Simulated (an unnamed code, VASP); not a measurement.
Two plane-wave programs on GeBiO4

INCAR

```
  PREC = Accurate
  ENCUT = 600
  EDIFF = 1E-7
  ISMEAR = 0
  SIGMA = 0.1
  LREAL = F
  LASPH = T
  NELM = 60
  ALGO = Normal
  ISIF = 3
  LWAVE = F
  LCHARG = F
  GGA = PE
  IBRION = 2
  NSW = 90
  EDIFFG = -0.04
```

KPOINTS

```
regular mesh
0
Gamma
  6 6 4
```

File POSCAR:

```
GeBiO4
1.0
    3.4388794800      0.0000000000      0.0000000000
    0.0000000000      3.4388794800      0.0000000000
    0.0000000000      0.0000000000      5.9273812400
Ge Bi O
1 1 4
Direct
    0.5000000000      0.5000000000      0.5000000000
    0.0000000000      0.0000000000      0.0000000000
    0.5000000000      0.0000000000      0.0000000000
    0.0000000000      0.5000000000      0.0000000000
    0.0000000000      0.0000000000      0.2770000100
    0.0000000000      0.0000000000      0.7229999900
```

Input for the unnamed code:

```yaml
crystal:
  lattice:
    - [3.43887948, 0.0, 0.0]
    - [0.0, 3.43887948, 0.0]
    - [0.0, 0.0, 5.92738124]
  atoms:
    - { symbol: Ge, position: [0.5, 0.5, 0.5] }
    - { symbol: Bi, position: [0.0, 0.0, 0.0] }
    - { symbol: O, position: [0.5, 0.0, 0.0] }
    - { symbol: O, position: [0.0, 0.5, 0.0] }
    - { symbol: O, position: [0.0, 0.0, 0.27700001] }
    - { symbol: O, position: [0.0, 0.0, 0.72299999] }
basis:
  ecutwfc: 420
kpoints:
  mp_grid: { grid: [6, 6, 4] }
hamiltonian:
  xc: pbe
scf:
  occupations: { method: gaussian, width: 0.1 }
  lower_state_search: "off"
output:
  forces: true
  stress: true
  eigenvalues: true
relax:
  adjacent_minimum: "off"
  f_tol: 0.04
  max_steps: 70
  cell: { stress_tol: 0.4 }
```

Change from the starting cell: species swapped into the RbAlF4 type (P4/mmm, No. 123).

Alike in both runs: task relaxation of cell and atoms; functional PBE; k mesh 6 × 6 × 4; occupations gaussian, width 0.1 eV; no spin polarisation.

```csv
,VASP,unnamed code
version,VASP 6.6.1,unnamed code
potentials or method,"VASP PAW PBE potentials, release 64 (Ge_d, Bi_d, O), cutoff 600 eV","scalar-relativistic, plane waves, PAW"
valence electrons in the cell,53,53
```

```csv
,VASP,unnamed code,unnamed code less VASP
"gap on the k mesh at the Fermi level, each at its own relaxed structure (eV)",none,none,-
relaxed volume (Å³/atom),17.21,16.88,-0.329
relaxed cell length with the largest relative difference (Å),4.052,4.007,-0.0450
```

A gap of «none» marks a metal or a gap that the smearing closes.

Spin-orbit coupling is off throughout. Noted on VASP's run: the volume moved by over 15 %.

Cost of the runs:

- unnamed code: 78 s of wall time on 1 thread of an Arm Neoverse V1, started by `dft run input.yaml --threads 1 --pin off --max-ram 2560MiB --backend cpu --events-out ev --progress --plain --runs-dir out`.

Each time is that of a single run on a shared host, so it is rough. The unnamed code's time covers its whole relaxation, of 13 steps. The unnamed code was a development build.
